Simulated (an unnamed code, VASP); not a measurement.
# H2Se: VASP beside the unnamed code

```
H Se
1.0
     5.29907    0.00000    0.00000
     0.00000    5.29907    0.00000
     0.00000    0.00000    3.01992
H Se
4 2
Direct
  0.36790 0.36790 0.00000
  0.13210 0.86790 0.50000
  0.63210 0.63210 0.00000
  0.86790 0.13210 0.50000
  0.00000 0.00000 0.00000
  0.50000 0.50000 0.50000
```

Alike in both runs: task relaxation of cell and atoms; functional PBE; k mesh 8 × 8 × 12; occupations gaussian, width 0.1 eV; no spin polarisation.

|  | VASP | unnamed code |
| --- | --- | --- |
| version | VASP 6.6.1 | unnamed code |
| potentials or method | VASP PAW PBE potentials, release 64 (H, Se) | scalar-relativistic, plane waves, PAW |
| plane-wave cutoff (eV) | 600 | 420 |
| valence electrons in the cell | 16 | 36 |

|  | VASP | unnamed code | unnamed code less VASP |
| --- | --- | --- | --- |
| gap on the k mesh at the Fermi level, each at its own relaxed structure (eV) | none | none | - |
| relaxed volume (Å³/atom) | 14.13 | 14.13 | 0.000 |
| relaxed length of the cell vector where the two differ most in proportion (Å) | 3.020 | 3.020 | 0.0000 |

A gap of «none» marks a metal or a gap that the smearing closes. VASP's potentials hold 16 valence electrons a cell and the unnamed code's 36, so a difference there can come from the potentials and not from the codes.

Noted on VASP's run: the relaxation stopped at its first step, so nothing moved.

Run times:

|  | VASP | unnamed code |
| --- | --- | --- |
| wall time | not given | 9.6 s |
| run on | 1 core | 1 thread |
| processor | Intel Xeon Platinum 8259CL (Skylake/Cascade Lake) | AMD EPYC 9R45 (Zen 5) |
| launch command | `mpirun -np 1 vasp_std > vasp.out` | `dft run input.yaml --threads 1 --pin off --max-ram 2560MiB --backend cpu --events-out ev --progress --plain --runs-dir out` |

Each time is that of a single run on a shared host, so it is rough. The unnamed code's time covers its whole relaxation, of 2 steps. The unnamed code was a development build. These times show the scale of the cost.
